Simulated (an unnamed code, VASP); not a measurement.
Two plane-wave programs on K2Ca3Cl

```
K Ca Cl
1.0
     4.00869    0.00000    0.00000
     0.00000    4.00869    0.00000
     0.00000    0.00000   17.62429
K Ca Cl
2 3 1
Direct
  0.00000 0.50000 0.76487
  0.50000 0.00000 0.23513
  0.50000 0.50000 0.00000
  0.00000 0.50000 0.42549
  0.50000 0.00000 0.57451
  0.00000 0.00000 0.00000
```

Change from the starting cell: species swapped into the Hf2CuSb3 type (P-4m2, No. 115).

Alike in both runs: functional PBE; k mesh 4 × 4 × 2; occupations gaussian, width 0.1 eV; no spin polarisation.

The unnamed code relaxed the structure, and its values are those at the end. VASP's run is a single point on that final structure, the one shown.

```csv
,VASP,unnamed code
version,VASP 6.6.1,unnamed code
potentials or method,"VASP PAW PBE potentials, release 64 (K_sv, Ca_sv, Cl)","scalar-relativistic, plane waves, PAW"
plane-wave cutoff (eV),520,420
valence electrons in the cell,55,55
```

```csv
,VASP,unnamed code,unnamed code less VASP
gap on the k mesh at the Fermi level (eV),none,none,-
pressure (GPa),0.1,0.1,-0.01
rms of the force components (eV/Å),0.003,0.003,-0.0008
```

A gap of «none» marks a metal or a gap that the smearing closes.

The k mesh is coarse, so the values compare programs but aren't converged.

Time and hardware:

- unnamed code: 6.1 min of wall time on 1 thread of an Arm Neoverse N1, started by `dft run input.yaml --threads 1 --pin off --max-ram 2560MiB --backend cpu --events-out ev --progress --plain --runs-dir out`.

Each run was timed once on a shared host, so it is rough. The unnamed code's time covers its whole relaxation, of 27 steps. The unnamed code was a development build. These times show the scale of the cost.
